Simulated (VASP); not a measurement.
MnPt3, 4 atoms in the cell. The structure is cubic, space group Pm-3m (No. 221). The conventional cell has a = 3.897 Å, b = 3.897 Å, c = 3.897 Å, α = 90.00°, β = 90.00°, γ = 90.00°. Mn (site symmetry m-3m) has 12 Pt at 2.76 Å within 3.6 Å. Pt (site symmetry 4/mmm) has 4 Mn at 2.76 Å and 8 Pt at 2.76 Å within 3.6 Å. 

| Item | Value |
| --- | --- |
| Program | VASP 6.6.1 |
| Task | single point |
| Functional | PBEsol |
| Potentials or basis | VASP PAW PBE potentials, release 64 (Mn_pv, Pt) |
| Cutoff | 520 eV |
| k mesh | 8 × 8 × 8 |
| Occupations | fermi-dirac, width 0.1 eV |
| Spin | collinear spin, ferromagnetic start |
| Starting moments | [2.47, 0.0, 0.0, 0.0] μB |
| Fixed moment | 2.47 μB |
| Dipole correction | no |
| Further INCAR settings | ALGO = Normal; EDIFF = 1e-06; NBANDS = 34 |

Potentials or basis: VASP PAW PBE potentials, release 64 (Mn_pv, Pt).

Launch:

```bash
$ cat potpaw_PBE.64/Mn_pv/POTCAR potpaw_PBE.64/Pt/POTCAR > POTCAR
$ mpirun -np 1 vasp_std > vasp.out
```

Hardware: 1 thread of Oxide Virtual Turin-like Processor, on a shared host.

Q: Estimate the wall time of this run.

A: Wall time 3.3 min on 1 thread of Oxide Virtual Turin-like Processor (shared host), peak memory 0.22 GiB. Counts: scf iterations 14, k points 35.
